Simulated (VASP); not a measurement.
# EuO (Fm-3m) in VASP: single point with LDA+U

Aim: the single point of EuO with LDA+U.

Everything below comes from runs of VASP 6.6.1. Logs are shortened: lines on timing, memory, paths and dates and some standing lists are left out, and cuts for length are marked.

## 1. The cell of the first run

The structure is cubic, space group Fm-3m (No. 225). Conventional cell: a = 5.144 Å, b = 5.144 Å, c = 5.144 Å, α = 90.00°, β = 90.00°, γ = 90.00°. Eu (site symmetry m-3m) has 6 O at 2.57 Å within 3.4 Å. Within 3.4 Å of O (site symmetry m-3m) lie 6 Eu at 2.57 Å.

## 2. Single point, LDA+U, collinear spin, antiferromagnetic start

The input, INCAR:

```
SYSTEM = EuO
PREC     = Accurate       ! precision mode
ENCUT    = 600            ! plane-wave cutoff, eV
EDIFF    = 1E-6           ! SCF threshold, eV
ISMEAR   = 0              ! smearing method
SIGMA    = 0.05           ! smearing width, eV
LREAL    = .False.        ! projectors in reciprocal space
LASPH    = .True.         ! aspherical terms in the spheres
NELM     = 200            ! most SCF steps
ALGO     = Normal         ! electronic algorithm
ISIF     = 2              ! what is computed and relaxed
LWAVE    = .False.        ! write WAVECAR
LCHARG   = .False.        ! write CHGCAR
ISPIN    = 2              ! spin polarisation
MAGMOM   = 7 -7 0 0       ! initial moments
LORBIT   = 11             ! projections on sites
LMAXMIX  = 6              ! l up to which the mixer works
LDAU     = .True.         ! DFT+U
LDAUTYPE = 2            
LDAUL    = 3 -1           ! shell
LDAUU    = 6 0            ! U, eV
LDAUJ    = 0 0          
LDAUPRINT= 1            
GGA      = CA             ! functional
NBANDS   = 35             ! bands
GGA_COMPAT= .False.
```

The input, KPOINTS:

```
Automatic mesh
0
Gamma
  10 10 5
  0 0 0
```

The input, POSCAR:

```
EuO
1.0
    0.0000000000      2.5719519658      2.5719519658
    5.1439039316      2.5719519658      2.5719519658
    5.1439039316      5.1439039316      0.0000000000
Eu O
2 2
Direct
    0.5000000000      0.5000000000      0.0000000000
    0.5000000000      0.5000000000      0.5000000000
    0.0000000000      0.0000000000      0.0000000000
    0.0000000000      0.0000000000      0.5000000000
```

Potentials or basis: VASP PAW PBE potentials, release 64 (Eu, O).

On the command line:

```sh
cat potpaw_PBE.64/Eu/POTCAR potpaw_PBE.64/O/POTCAR > POTCAR
mpirun -np 1 vasp_std > vasp.out
```

OUTCAR:

```text
SYSTEM = EuO
   PREC = Accurate
   ENCUT = 600
   EDIFF = 1E-6
   ISMEAR = 0
   LREAL = .False.
   LASPH = .True.
   NELM = 200
   ISIF = 2
   ISPIN = 2
   LORBIT = 11
   GGA = CA

 ion  position               nearest neighbor table
   1  0.500  0.500  0.000-   4 2.57   3 2.57   4 2.57   3 2.57   4 2.57   4 2.57
   2  0.500  0.500  0.500-   3 2.57   3 2.57   4 2.57   4 2.57   3 2.57   3 2.57
   3  0.000  0.000  0.000-   2 2.57   1 2.57   2 2.57   1 2.57   2 2.57   2 2.57
   4  0.000  0.000  0.500-   1 2.57   1 2.57   2 2.57   2 2.57   1 2.57   1 2.57

  LATTYP: Found a simple tetragonal cell.
 ALAT       =     3.6372893518
 C/A-ratio  =     1.4142135624

  Lattice vectors:

 A1 = (   0.0000000000,  -2.5719519658,   2.5719519658)
 A2 = (   0.0000000000,  -2.5719519658,  -2.5719519658)
 A3 = (   5.1439039316,   0.0000000000,   0.0000000000)

Analysis of symmetry for initial positions (statically):
=====================================================================
 Subroutine PRICEL returns following result:

  LATTYP: Found a face centered cubic cell.
 ALAT       =     5.1439039316
[... 12 lines left out ...]
 Subroutine GETGRP returns: Found 16 space group operations
 (whereof 16 operations were pure point group operations)
 out of a pool of 16 trial point group operations.

The static configuration has the point symmetry D_4h.

Analysis of symmetry for dynamics (positions and initial velocities):
=====================================================================
 Subroutine PRICEL returns following result:

  LATTYP: Found a face centered cubic cell.
 ALAT       =     5.1439039316
[... 12 lines left out ...]
 Subroutine GETGRP returns: Found 16 space group operations
 (whereof 16 operations were pure point group operations)
 out of a pool of 16 trial point group operations.

The dynamic configuration has the point symmetry D_4h.

Analysis of structural, dynamic, and magnetic symmetry:
=====================================================================
 Subroutine PRICEL returns following result:

  LATTYP: Found a face centered cubic cell.
 ALAT       =     5.1439039316
[... 12 lines left out ...]
 Subroutine GETGRP returns: Found 16 space group operations
 (whereof 16 operations were pure point group operations)
 out of a pool of 16 trial point group operations.

The overall configuration has the point symmetry D_4h.

 Subroutine INISYM returns: Found 16 space group operations
 (whereof 16 operations are pure point group operations),
 and found     2 'primitive' translations

----------------------------------------------------------------------------------------

                                     Primitive cell

  volume of cell :      34.0266

  direct lattice vectors                    reciprocal lattice vectors
    -2.571951966  2.571951966 -0.000000000    -0.194404875  0.194404875 -0.194404875
    -2.571951966  0.000000000  2.571951966    -0.194404875 -0.194404875  0.194404875
     0.000000000  2.571951966  2.571951966     0.194404875  0.194404875  0.194404875

[... 172 lines left out ...]

spin component  1

  0.0035  0.0000  0.0016  0.0000 -0.0000  0.0000  0.0000
  0.0000  0.0003 -0.0000  0.0000 -0.0000  0.0000 -0.0000
  0.0016 -0.0000  0.0026 -0.0000  0.0000  0.0000 -0.0000
  0.0000  0.0000 -0.0000  0.0047 -0.0000 -0.0000 -0.0000
 -0.0000 -0.0000  0.0000 -0.0000  0.0027  0.0000 -0.0015
  0.0000  0.0000  0.0000 -0.0000  0.0000  0.0014  0.0000
  0.0000 -0.0000 -0.0000 -0.0000 -0.0015  0.0000  0.0035

spin component  2

  0.9744 -0.0000 -0.0014  0.0000 -0.0000 -0.0000 -0.0000
 -0.0000  0.9612 -0.0000 -0.0000  0.0000 -0.0000  0.0000
 -0.0014 -0.0000  0.9724  0.0000 -0.0000 -0.0000 -0.0000
  0.0000 -0.0000  0.0000  0.9723  0.0000 -0.0014  0.0000
 -0.0000  0.0000 -0.0000  0.0000  0.9748 -0.0000  0.0002
 -0.0000 -0.0000 -0.0000 -0.0014 -0.0000  0.9745 -0.0000
 -0.0000  0.0000 -0.0000  0.0000  0.0002 -0.0000  0.9747

 occupancies and eigenvectors

  o =  0.0003  v =  0.0000 -1.0000 -0.0000  0.0000 -0.0000  0.0000 -0.0000  0.0000  0.0000  0.0000  0.0000  0.0000  0.0000  0.0000      0.0000  0.0000  0.0000  0.0000  0.0000  0.0000  0.0000  0.0000  0.0000  0.0000  0.0000  0.0000  0.0000  0.0000
  o =  0.0014  v = -0.6046 -0.0000  0.7966 -0.0000  0.0000 -0.0000  0.0000  0.0000  0.0000  0.0000  0.0000  0.0000  0.0000  0.0000      0.0000  0.0000  0.0000  0.0000  0.0000  0.0000  0.0000  0.0000  0.0000  0.0000  0.0000  0.0000  0.0000  0.0000
  o =  0.0014  v = -0.0000  0.0000  0.0000  0.0098 -0.0000  1.0000 -0.0000  0.0000  0.0000  0.0000  0.0000  0.0000  0.0000  0.0000      0.0000  0.0000  0.0000  0.0000  0.0000  0.0000  0.0000  0.0000  0.0000  0.0000  0.0000  0.0000  0.0000  0.0000
  o =  0.0015  v = -0.0000  0.0000  0.0000 -0.0000 -0.7906 -0.0000 -0.6124  0.0000  0.0000  0.0000  0.0000  0.0000  0.0000  0.0000      0.0000  0.0000  0.0000  0.0000  0.0000  0.0000  0.0000  0.0000  0.0000  0.0000  0.0000  0.0000  0.0000  0.0000
  o =  0.0047  v = -0.0000  0.0000 -0.0000 -0.0000 -0.6124 -0.0000  0.7906  0.0000  0.0000  0.0000  0.0000  0.0000  0.0000  0.0000      0.0000  0.0000  0.0000  0.0000  0.0000  0.0000  0.0000  0.0000  0.0000  0.0000  0.0000  0.0000  0.0000  0.0000
  o =  0.0047  v = -0.7966 -0.0000 -0.6046  0.0031  0.0000 -0.0000 -0.0000  0.0000  0.0000  0.0000  0.0000  0.0000  0.0000  0.0000      0.0000  0.0000  0.0000  0.0000  0.0000  0.0000  0.0000  0.0000  0.0000  0.0000  0.0000  0.0000  0.0000  0.0000
  o =  0.0047  v = -0.0024  0.0000 -0.0018 -0.9999  0.0000  0.0098 -0.0000  0.0000  0.0000  0.0000  0.0000  0.0000  0.0000  0.0000      0.0000  0.0000  0.0000  0.0000  0.0000  0.0000  0.0000  0.0000  0.0000  0.0000  0.0000  0.0000  0.0000  0.0000
  o =  0.9612  v =  0.0000  0.0000  0.0000  0.0000  0.0000  0.0000  0.0000 -0.0000 -1.0000 -0.0000  0.0000 -0.0000  0.0000 -0.0000      0.0000  0.0000  0.0000  0.0000  0.0000  0.0000  0.0000  0.0000  0.0000  0.0000  0.0000  0.0000  0.0000  0.0000
  o =  0.9717  v =  0.0000  0.0000  0.0000  0.0000  0.0000  0.0000  0.0000 -0.4480  0.0000 -0.8940  0.0036  0.0000  0.0017 -0.0000      0.0000  0.0000  0.0000  0.0000  0.0000  0.0000  0.0000  0.0000  0.0000  0.0000  0.0000  0.0000  0.0000  0.0000
  o =  0.9717  v =  0.0000  0.0000  0.0000  0.0000  0.0000  0.0000  0.0000  0.0018  0.0000  0.0036  0.9016  0.0000  0.4325 -0.0000      0.0000  0.0000  0.0000  0.0000  0.0000  0.0000  0.0000  0.0000  0.0000  0.0000  0.0000  0.0000  0.0000  0.0000
  o =  0.9746  v =  0.0000  0.0000  0.0000  0.0000  0.0000  0.0000  0.0000 -0.0000  0.0000  0.0000 -0.0000  0.6124 -0.0000 -0.7906      0.0000  0.0000  0.0000  0.0000  0.0000  0.0000  0.0000  0.0000  0.0000  0.0000  0.0000  0.0000  0.0000  0.0000
  o =  0.9750  v =  0.0000  0.0000  0.0000  0.0000  0.0000  0.0000  0.0000 -0.0000  0.0000  0.0000 -0.0000 -0.7906  0.0000 -0.6124      0.0000  0.0000  0.0000  0.0000  0.0000  0.0000  0.0000  0.0000  0.0000  0.0000  0.0000  0.0000  0.0000  0.0000
  o =  0.9751  v =  0.0000  0.0000  0.0000  0.0000  0.0000  0.0000  0.0000 -0.0006 -0.0000  0.0003  0.4325 -0.0000 -0.9016 -0.0000      0.0000  0.0000  0.0000  0.0000  0.0000  0.0000  0.0000  0.0000  0.0000  0.0000  0.0000  0.0000  0.0000  0.0000
  o =  0.9751  v =  0.0000  0.0000  0.0000  0.0000  0.0000  0.0000  0.0000  0.8940  0.0000 -0.4480  0.0003 -0.0000 -0.0006 -0.0000      0.0000  0.0000  0.0000  0.0000  0.0000  0.0000  0.0000  0.0000  0.0000  0.0000  0.0000  0.0000  0.0000  0.0000

 number of electron      45.9999996 magnetization       0.0000000

 Free energy of the ion-electron system (eV)
  ---------------------------------------------------
  ext. energy  EPLUGINS =         0.00000000
  ---------------------------------------------------
  free energy    TOTEN  =       -44.15353358 eV

  energy without entropy =      -44.15353153  energy(sigma->0) =      -44.15353256

 E-fermi :   3.3603     XC(G=0): -11.2763

 val. band max:        3.2460412322   @ k =   0.0000   0.0000   0.0000
 cond. band min:       3.4646073175   @ k =   0.0000   0.0000   0.0000
 fundamental gap:      0.2185660853
 Fermi energy:         3.3602838014

 spin component 1

 k-point     1 :       0.0000    0.0000    0.0000
  band No.  band energies     occupation
      1     -35.9727      1.00000
      2     -33.1576      1.00000
      3     -15.3629      1.00000
      4     -14.9528      1.00000
      5     -14.9528      1.00000
      6     -14.0798      1.00000
[... 1817 lines left out ...]
     34      11.8113      0.00000
     35      12.6513      0.00000

 [... further k-points ...]

------------------------ aborting loop because EDIFF is reached ----------------------------------------

  FORCE on cell =-STRESS in cart. coord.  units (eV):
  Direction    XX          YY          ZZ          XY          YZ          ZX
  --------------------------------------------------------------------------------------
  -------------------------------------------------------------------------------------
  Total       -2.8110150     -2.9221487     -2.9221487      0.0000000     -0.0000000     -0.0000000
  in kB      -66.1797598    -68.7961826    -68.7961826      0.0000000     -0.0000000     -0.0000000
  external PRESSURE =     -67.9240417 kB  Pullay stress =       0.0000000 kB

 VOLUME and BASIS-vectors are now :
 -----------------------------------------------------------------------------
  energy-cutoff  :      600.00
  volume of cell :       68.05
      direct lattice vectors                 reciprocal lattice vectors
     0.000000000  2.571951966  2.571951966    -0.194404875  0.194404875  0.194404875
     5.143903932  2.571951966  2.571951966     0.194404875 -0.194404875  0.194404875
     5.143903932  5.143903932  0.000000000     0.000000000  0.194404875 -0.194404875

 POSITION                                       TOTAL-FORCE (eV/Angst)
 -----------------------------------------------------------------------------------
      2.57195      2.57195      2.57195         0.000000      0.000000     -0.000000
      5.14390      5.14390      2.57195        -0.000000     -0.000000      0.000000
      0.00000      0.00000      0.00000         0.000000     -0.000000     -0.000000
      2.57195      2.57195      0.00000         0.000000     -0.000000     -0.000000
 -----------------------------------------------------------------------------------
    total drift:                                0.000000      0.000000      0.000000

  FREE ENERGIE OF THE ION-ELECTRON SYSTEM (eV)
  ---------------------------------------------------
  free  energy   TOTEN  =       -44.1535335811 eV

  energy  without entropy=      -44.1535315291  energy(sigma->0) =      -44.15353256

 total charge

# of ion       s       p       d       f       tot
--------------------------------------------------
    1        2.025   5.740   0.304   6.814  14.883
    2        2.025   5.740   0.304   6.814  14.883
    3        1.538   3.379   0.000   0.000   4.917
    4        1.538   3.379   0.000   0.000   4.917
--------------------------------------------------
tot          7.126  18.237   0.608  13.628  39.600

 magnetization (x)

# of ion       s       p       d       f       tot
--------------------------------------------------
    1       -0.010  -0.089   0.034   6.778   6.714
    2        0.010   0.089  -0.034  -6.778  -6.714
    3        0.002   0.027   0.000   0.000   0.029
    4       -0.002  -0.027   0.000   0.000  -0.029
--------------------------------------------------
tot          0.000   0.000   0.000   0.000   0.000
```

It took 25 min on 1 thread of Oxide Virtual Turin-like, shared host; peak memory 0.42 GiB.

What came out:

* Free energy: -44.1535 eV
* Pressure: -6.8 GPa
* Band gap on the k mesh: 0.22 eV
* Net moment: 0.00 μB per cell
* Site moments: Eu +6.71, -6.71; O +0.03, -0.03 μB
* Valence electrons inside the program's atomic spheres: Eu 14.88; O 4.92

Eigenvalues of the final occupation matrices:
```tsv
site	spin	trace	eigenvalues
site 1 f	1	6.80	0.96 0.97 0.97 0.97 0.97 0.98 0.98
site 1 f	2	0.02	0.00 0.00 0.00 0.00 0.00 0.00 0.00
site 2 f	1	0.02	0.00 0.00 0.00 0.00 0.00 0.00 0.00
site 2 f	2	6.80	0.96 0.97 0.97 0.97 0.97 0.98 0.98
```

Caveat: the cell stands under tension; the PAW data sets were made with another functional, which shifts forces and pressure a little; spin-orbit coupling is left out, which moves the levels of the heavy elements.
